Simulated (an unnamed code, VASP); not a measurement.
## Al2O3 in VASP and in the unnamed code

```xyz
10
Lattice="3.0556 0.0000 0.0000 0.0000 3.5405 -0.0001 0.0001 -0.0002 9.0742" Properties=species:S:1:pos:R:3 pbc="T T T"
Al    0.7429    2.6984    7.9092
Al    3.7985    2.6986    2.7768
Al   -0.7848    1.8088    5.3430
Al    2.2708    0.9184    0.8062
O     2.2707    2.6556    3.7044
O     2.2707    2.6880    0.8065
O     0.7429    1.0113    5.3431
O    -0.7848    2.6555    6.9817
O     0.7430    0.9149    8.5922
O     0.7430    0.9150    2.0941
```

Alike in both runs: task relaxation of cell and atoms; functional PBE; dispersion D3(BJ); k mesh 8 × 6 × 4; occupations gaussian, width 0.02 eV; no spin polarisation.

|  | VASP | unnamed code |
| --- | --- | --- |
| version | VASP 6.6.1 | unnamed code |
| potentials or method | VASP PAW PBE potentials, release 64 (Al, O), cutoff 600 eV | scalar-relativistic, plane waves, PAW |
| valence electrons in the cell | 48 | 48 |

```tsv
	VASP	unnamed code	unnamed code less VASP
gap on the k mesh at the Fermi level, each at its own relaxed structure (eV)	3.80	3.80	-0.001
relaxed volume (Å³/atom)	9.59	9.62	+0.027
relaxed length of the cell vector where the two differ most in proportion (Å)	8.958	8.982	+0.0244
```

Cost of the runs:

|  | VASP | unnamed code |
| --- | --- | --- |
| wall time | not given | 165 s |
| run on | 1 core | 1 thread |
| processor | Intel Xeon Platinum 8259CL (Skylake/Cascade Lake) | Intel Xeon at 2.7 GHz |
| launch command | `mpirun -np 1 vasp_std > vasp.out` | `dft run input.yaml --threads 1 --pin off --max-ram 2560MiB --backend cpu --events-out ev --progress --plain --runs-dir out` |

Each time is that of a single run on a shared host, so it is rough. The unnamed code's time covers its whole relaxation, of 7 steps. The unnamed code was a development build.
